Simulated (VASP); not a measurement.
# Os: single point with PBE

Crystal: Os.

```
CELL_PARAMETERS angstrom
-0.02098 1.80969 1.83372
1.86561 -0.03185 1.84459
1.89697 1.85191 -0.06321
ATOMIC_POSITIONS crystal
Os 0.00232 0.98154 0.00483
```

```json
{
  "Program": "VASP 6.6.1",
  "Task": "single point",
  "Functional": "PBE",
  "Potentials or basis": "VASP PAW PBE potentials, release 64 (Os)",
  "Cutoff": "520 eV",
  "k mesh": "8 × 8 × 8, shifted",
  "Occupations": "fermi-dirac, width 0.1 eV",
  "Spin": "no spin polarisation",
  "Dipole correction": "no",
  "k mesh for the DOS": "12 × 12 × 12",
  "Occupations for the DOS": "tetrahedron",
  "Further INCAR settings": "ALGO = Normal; EDIFF = 1e-06"
}
```

The valence electrons inside the program's atomic spheres are Os 7.75.

Levels at points of the mesh, in eV from the Fermi level:
| k point | band 1 | band 2 | band 3 | band 4 | band 5 | band 6 | band 7 | band 8 |
| --- | --- | --- | --- | --- | --- | --- | --- | --- |
| (0.00, 0.00, 0.00) | -11.49 | -3.86 | -3.43 | -2.83 | -0.14 | 0.30 | 14.14 | 19.56 |
| (0.50, 0.00, 0.00) | -8.38 | -3.86 | -3.28 | -0.13 | 2.30 | 3.15 | 10.19 | 13.65 |
| (0.00, 0.50, 0.00) | -8.40 | -4.16 | -2.86 | -0.30 | 2.47 | 2.96 | 9.91 | 13.75 |
| (0.50, 0.50, 0.00) | -8.41 | -7.63 | 2.54 | 2.56 | 3.34 | 3.78 | 12.53 | 13.00 |
| (0.00, 0.00, 0.50) | -8.47 | -3.78 | -3.08 | -0.66 | 2.45 | 2.77 | 9.37 | 14.02 |
| (0.50, 0.00, 0.50) | -8.40 | -7.67 | 2.60 | 2.83 | 3.42 | 3.71 | 12.00 | 13.07 |
| (0.00, 0.50, 0.50) | -8.41 | -7.63 | 2.27 | 2.68 | 3.46 | 3.61 | 12.20 | 13.20 |
| (0.50, 0.50, 0.50) | -8.36 | -3.98 | -3.34 | 0.13 | 2.59 | 3.13 | 10.51 | 13.44 |

It took 46 s on 1 thread of Intel Xeon 8481C (shared host), peak memory 0.22 GiB.

Caveat: the k points lie up to 0.37 Å⁻¹ apart; spin-orbit coupling is left out, which moves the levels of the heavy elements.
